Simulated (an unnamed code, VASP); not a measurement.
# One calculation of GaN, two programs

File INCAR:

```
SYSTEM = GaN
  PREC = Accurate
  ENCUT = 520
  EDIFF = 1E-6
  ISMEAR = 0
  SIGMA = 0.04
  LREAL = .FALSE.
  LASPH = .TRUE.
  NELM = 120
  ALGO = Normal
  ISIF = 2
  LWAVE = .FALSE.
  LCHARG = .FALSE.
  LDIPOL = .TRUE.
  IDIPOL = 3
  DIPOL = 0.5 0.5 0.660
  GGA = PE
  IVDW = 13
  NBANDS = 46
  GGA_COMPAT = .FALSE.
  NELMDL = -8
```

KPOINTS

```
regular mesh
0
G
  6 6 1
  0 0 0
```

File POSCAR:

```
GaN
1.0
    6.4018644202      0.0000000000      0.0000000000
   -3.2009322101      5.5441772195      0.0000000000
    0.0000000000      0.0000000000     21.0249776444
Ga N
4 4
Direct
    0.5714284598      0.8571428506      0.6545414565
    0.5767604442      0.3604147824      0.6561712236
    0.0693684071      0.8518108661      0.6561712236
    0.0681565280      0.3592029032      0.6561712236
    0.7378411355      0.6912672122      0.6690490879
    0.7373040982      0.1894311647      0.6690490879
    0.2391401457      0.6907301749      0.6690490879
    0.2380951264      0.1904761839      0.6513276740
```

Input for the unnamed code:

```yaml
crystal:
  lattice:
    - [6.4018644202, 0.0, 0.0]
    - [-3.2009322101, 5.5441772195, 0.0]
    - [0.0, 0.0, 21.0249776444]
  atoms:
    - { symbol: Ga, position: [0.5714284598, 0.8571428506, 0.6545414565] }
    - { symbol: Ga, position: [0.5767604442, 0.3604147824, 0.6561712236] }
    - { symbol: Ga, position: [0.0693684071, 0.8518108661, 0.6561712236] }
    - { symbol: Ga, position: [0.068156528, 0.3592029032, 0.6561712236] }
    - { symbol: "N", position: [0.7378411355, 0.6912672122, 0.6690490879] }
    - { symbol: "N", position: [0.7373040982, 0.1894311647, 0.6690490879] }
    - { symbol: "N", position: [0.2391401457, 0.6907301749, 0.6690490879] }
    - { symbol: "N", position: [0.2380951264, 0.1904761839, 0.651327674] }
basis:
  ecutwfc: 420
kpoints:
  mp_grid: { grid: [6, 6, 1] }
hamiltonian:
  xc: pbe
  dispersion: d4
  pseudopotentials: { kind: paw, paw: { folder: soft_1 } }
scf:
  occupations: { method: gaussian, width: 0.04 }
  n_extra_bands: 8
  max_iter: 160
output:
  forces: true
  eigenvalues: true
efield:
  axis: 3
  dipole_correction: true
```

Alike in both runs: task single point; functional PBE; dispersion D4; k mesh 6 × 6 × 1; occupations gaussian, width 0.04 eV; no spin polarisation.

|  | VASP | unnamed code |
| --- | --- | --- |
| version | VASP 6.6.1 | unnamed code |
| potentials or method | VASP PAW PBE potentials, release 64 (Ga_d, N) | scalar-relativistic, plane waves, PAW |
| plane-wave cutoff (eV) | 520 | 420 |
| valence electrons in the cell | 72 | 72 |

VASP gave:

| Property | Result |
| --- | --- |
| gap on the k mesh at the Fermi level (eV) | 2.12 |
| least direct gap on the mesh (eV) | 2.32 |
| rms of the force components (eV/Å) | 0.490 |

Question: Estimate the unnamed code's values.

Answer: gap on the k mesh at the Fermi level (eV): 2.12; least direct gap on the mesh (eV): 2.32; rms of the force components (eV/Å): 0.486.

Atom by atom the forces differ by 0.006 eV/Å (rms over components).

Run times:

|  | unnamed code | VASP |
| --- | --- | --- |
| wall time | 10 s | not given |
| run on | 2 threads | 1 core |
| processor | AMD EPYC 7R13 (Zen 3) | virtual AMD Turin |
| launch command | `dft run input.yaml --threads 2 --pin off --max-ram 22528MiB --backend cpu --events-out ev --progress --plain --runs-dir out` | `mpirun -np 1 vasp_std > vasp.out` |

Each time is that of a single run on a shared host, so it is rough. A time includes anything else that the run computed. The unnamed code was a development build. These times show the scale of the cost.
